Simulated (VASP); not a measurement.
Set up this calculation in VASP 6.6.1, as the native input.

```
Task                   : relaxation of the atoms
Functional             : PBE
Potentials or basis    : VASP PAW PBE potentials, release 64 (Zn, Se)
Cutoff                 : 450 eV
k mesh                 : 13 × 13 × 13
Occupations            : fermi-dirac, width 0.02 eV
Spin                   : no spin polarisation
Dipole correction      : no
Further INCAR settings : ALGO = Normal; EDIFF = 1e-07; IBRION = 2; EDIFFG = -0.02; NSW = 80
```

The structure of ZnSe lies in POSCAR:

```
ZnSe
1.0
    0.0000000000      2.8338000000      2.9188140000
    2.8338000000      0.0000000000      2.9188140000
    2.8338000000      2.8338000000      0.0000000000
Zn Se
1 1
Direct
    0.0000000000      0.0000000000      0.0000000000
    0.2500000000      0.2500000000      0.2500000000
```

This cell differs from its parent crystal: z stretched by +3 %.

One way to write it, as run:

INCAR

```
SYSTEM = ZnSe
ALGO     = Normal         ! electronic algorithm
EDIFF    = 1E-7           ! SCF threshold, eV
EDIFFG   = -0.02          ! ionic threshold
ENCUT    = 450            ! plane-wave cutoff, eV
GGA      = PE             ! functional
GGA_COMPAT= .FALSE.      
IBRION   = 2              ! ionic algorithm
ISIF     = 2              ! what is computed and relaxed
ISMEAR   = -1             ! smearing method
LASPH    = .TRUE.         ! aspherical terms in the spheres
LCHARG   = .FALSE.        ! write CHGCAR
LREAL    = .FALSE.        ! projectors in reciprocal space
LWAVE    = .FALSE.        ! write WAVECAR
NELM     = 120            ! most SCF steps
NELMIN   = 4            
NSW      = 80             ! ionic steps
PREC     = Accurate       ! precision mode
SIGMA    = 0.02           ! smearing width, eV
```

KPOINTS

```
k-points
0
G
  13 13 13
  0 0 0
```

Potentials or basis: VASP PAW PBE potentials, release 64 (Zn, Se).

Launch:

```sh
$ cat potpaw_PBE.64/Zn/POTCAR potpaw_PBE.64/Se/POTCAR > POTCAR
$ mpirun -np 1 vasp_std > vasp.out
```

It gave:

| Item | Value |
| --- | --- |
| Pressure after relaxing | 0.4 GPa |
| Band gap on the k mesh | 1.13 eV |

Caveat: the cell differs from its parent crystal (z stretched by +3 %).

Run time: 33 s on 1 thread of AMD EPYC 9R45 96-Core Processor (Zen 5), with other jobs on the host, peak memory 0.21 GiB.
